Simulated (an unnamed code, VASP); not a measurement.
Sn2S3 in VASP and in the unnamed code

```
Sn S
1.0
     4.50148    0.00000    0.00000
    -2.25074    3.89840    0.00000
     0.00000    0.00000    7.00357
Sn S
2 3
Direct
  0.33333 0.66667 0.24500
  0.66667 0.33333 0.75500
  0.00000 0.00000 0.00000
  0.33333 0.66667 0.64500
  0.66667 0.33333 0.35500
```

Alike in both runs: task relaxation of cell and atoms; functional PBE; k mesh 6 × 6 × 4; occupations gaussian, width 0.1 eV; no spin polarisation.

|  | VASP | unnamed code |
| --- | --- | --- |
| version | VASP 6.6.1 | unnamed code |
| potentials or method | VASP PAW PBE potentials, release 64 (Sn_d, S), cutoff 600 eV | scalar-relativistic, plane waves, PAW |
| valence electrons in the cell | 46 | 46 |

```csv
,VASP,unnamed code,unnamed code less VASP
"gap on the k mesh at the Fermi level, each at its own relaxed structure (eV)",none,none,-
relaxed volume (Å³/atom),25.08,25.18,+0.099
relaxed cell length with the largest relative difference (Å),9.402,9.472,+0.0694
```

A gap of «none» marks a metal or a gap that the smearing closes.

Time and hardware:

|  | VASP | unnamed code |
| --- | --- | --- |
| wall time | not given | 79 s |
| run on | 1 core | 1 thread |
| processor | AMD EPYC 9R45 (Zen 5) | Arm Neoverse V1 |
| launch command | `mpirun -np 1 vasp_std > vasp.out` | `dft run input.yaml --threads 1 --pin off --max-ram 2560MiB --backend cpu --events-out ev --progress --plain --runs-dir out` |

Each time is that of a single run on a host shared with other jobs, which can slow it. The unnamed code's time covers its whole relaxation, of 14 steps. The unnamed code was a development build. These times show the scale of the cost.
